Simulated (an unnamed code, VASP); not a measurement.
# GaN: VASP beside the unnamed code

POSCAR

```
GaN
1.0
    0.0000000000      2.2264630157      2.2727256636
    2.2264630157      0.0000000000      2.2727256636
    2.2264630157      2.2264630157      0.0000000000
Ga N
1 1
Direct
    0.0000000000      0.0000000000      0.0000000000
    0.2500000000      0.2500000000      0.2500000000
```

Contents of INCAR.step1:

```
PREC = Accurate
ENCUT = 520
EDIFF = 1E-5
ISMEAR = 0
SIGMA = 0.01
LREAL = False
LASPH = True
NELM = 80
ALGO = Normal
ISIF = 2
LWAVE = True
GGA = PE
NBANDS = 16
```

File INCAR.step2:

```
PREC = Accurate
ENCUT = 520
EDIFF = 1E-6
ISMEAR = 0
SIGMA = 0.01
LREAL = False
LASPH = True
NELM = 80
ALGO = Normal
ISIF = 2
LWAVE = False
LCHARG = True
GGA = PE
LHFCALC = True
HFSCREEN = 0.2079
PRECFOCK = Normal
LELF = True
LVHAR = True
ISTART = 1
NBANDS = 16
```

Contents of KPOINTS:

```
Automatic mesh
0
Gamma
  6 6 6
```

Input for the unnamed code:

```yaml
crystal:
  lattice:
    - [0.0, 2.2264630157, 2.2727256636]
    - [2.2264630157, 0.0, 2.2727256636]
    - [2.2264630157, 2.2264630157, 0.0]
  atoms:
    - { symbol: Ga, position: [0.0, 0.0, 0.0] }
    - { symbol: "N", position: [0.25, 0.25, 0.25] }
kpoints:
  mp_grid: { grid: [6, 6, 6] }
  band_path:
    path:
      - [0.0, 0.0, 0.0]
      - [-0.5, -0.5, 0.0]
      - [-0.375, -0.375, 0.25]
      - [-0.375, 0.0, 0.375]
      - [0.0, 0.0, 0.5]
      - [-0.5, -0.25, 0.25]
    npoints: 1
hamiltonian:
  xc: hse06
scf:
  occupations: { method: fixed }
  n_extra_bands: 4
output:
  forces: true
  stress: true
  eigenvalues: true
```

Change from the starting cell: epitaxial_xy strain -1.0%.

Alike in both runs: task single point; functional HSE06; k mesh 6 × 6 × 6; no spin polarisation.

|  | VASP | unnamed code |
| --- | --- | --- |
| version | VASP 6.6.1 | unnamed code |
| potentials or method | VASP PAW PBE potentials, release 64 (Ga_d, N) | plane waves, PAW |
| plane-wave cutoff (eV) | 520 | 420 |
| occupations | gaussian, width 0.01 eV | fixed |
| valence electrons in the cell | 18 | 18 |

VASP gave:

```
gap on the k mesh at the Fermi level (eV)                     : 3.06
pressure (GPa)                                                : 1.8
traceless stress, the component that is largest in VASP (GPa) : -1.93
```

Q: Which values does the unnamed code return?

A: gap on the k mesh at the Fermi level (eV): 3.04; pressure (GPa): 1.9; traceless stress, the component that is largest in VASP (GPa): -1.91.

The unnamed code's warnings: stress exchange threshold loose, stress scf threshold loose.

Run times:

- unnamed code: 32 s of wall time on 1 NVIDIA H100 GPU, with 2 threads of an AMD EPYC 7R13 (Zen 3).

Each time is that of a single run on a host shared with other jobs, which can slow it. A time includes anything else that the run computed. The unnamed code was a development build.
